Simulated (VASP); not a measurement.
Write the native input for VASP 6.6.1 that does the following.

- Task: single point
- Functional: PBE
- Potentials or basis: VASP PAW PBE potentials, release 64 (Ge_d, Se)
- Cutoff: 500 eV
- k mesh: 1 × 1 × 3, shifted
- Occupations: gaussian, width 0.01 eV
- Spin: no spin polarisation
- Dipole correction: no
- Further INCAR settings: ALGO = Normal; EDIFF = 1e-06; NBANDS = 138; ISYM = 0

The structure of GeSe lies in POSCAR:

```
GeSe
1.0
   11.2194459300      0.0000000000      0.0000000000
    0.0000000000     11.6529210600      0.0000000000
    0.0000000000      0.0000000000      4.5229355300
Ge Se
12 12
Direct
    0.1272953500      0.0833333333      0.1200045900
    0.8727046500      0.2500000000      0.8799954100
    0.3727046500      0.2500000000      0.6200045900
    0.6272953500      0.0833333333      0.3799954100
    0.1272953500      0.4166666667      0.1200045900
    0.8727046500      0.5833333333      0.8799954100
    0.3727046500      0.5833333333      0.6200045900
    0.6272953500      0.4166666667      0.3799954100
    0.1272953500      0.7500000000      0.1200045900
    0.8727046500      0.9166666667      0.8799954100
    0.3727046500      0.9166666667      0.6200045900
    0.6272953500      0.7500000000      0.3799954100
    0.8526871300      0.0833333333      0.4988831900
    0.1473128700      0.2500000000      0.5011168100
    0.6473128700      0.2500000000      0.9988831900
    0.3526871300      0.0833333333      0.0011168100
    0.8526871300      0.4166666667      0.4988831900
    0.1473128700      0.5833333333      0.5011168100
    0.6473128700      0.5833333333      0.9988831900
    0.3526871300      0.4166666667      0.0011168100
    0.8526871300      0.7500000000      0.4988831900
    0.1473128700      0.9166666667      0.5011168100
    0.6473128700      0.9166666667      0.9988831900
    0.3526871300      0.7500000000      0.0011168100
```

These files were run (other wordings do the same):

INCAR

```
PREC = Accurate
ENCUT = 500
EDIFF = 1E-6
ISMEAR = 0
SIGMA = 0.01
LREAL = F
LASPH = T
NELM = 120
ALGO = Normal
ISIF = 2
LWAVE = F
LCHARG = F
GGA = PE
NBANDS = 138
ISYM = 0
GGA_COMPAT = F
```

KPOINTS

```
Automatic mesh
0
Gamma
  1 1 3
  0.25 0.25 0.25
```

Potentials or basis: VASP PAW PBE potentials, release 64 (Ge_d, Se).

Command:

```sh
$ cat potpaw_PBE.64/Ge_d/POTCAR potpaw_PBE.64/Se/POTCAR > POTCAR
$ mpirun -np 1 vasp_std > vasp.out
```

Results of the run:

| Item | Value |
| --- | --- |
| Pressure | 0.0 GPa |
| Largest force | 0.036 eV/Å |
| Band gap on the k mesh | 1.42 eV |

Caveat: a shifted mesh leaves out Γ, where band edges can lie.

Run time: 45 min on 1 thread of Oxide Virtual Turin-like Processor (shared host), peak memory 0.91 GiB.
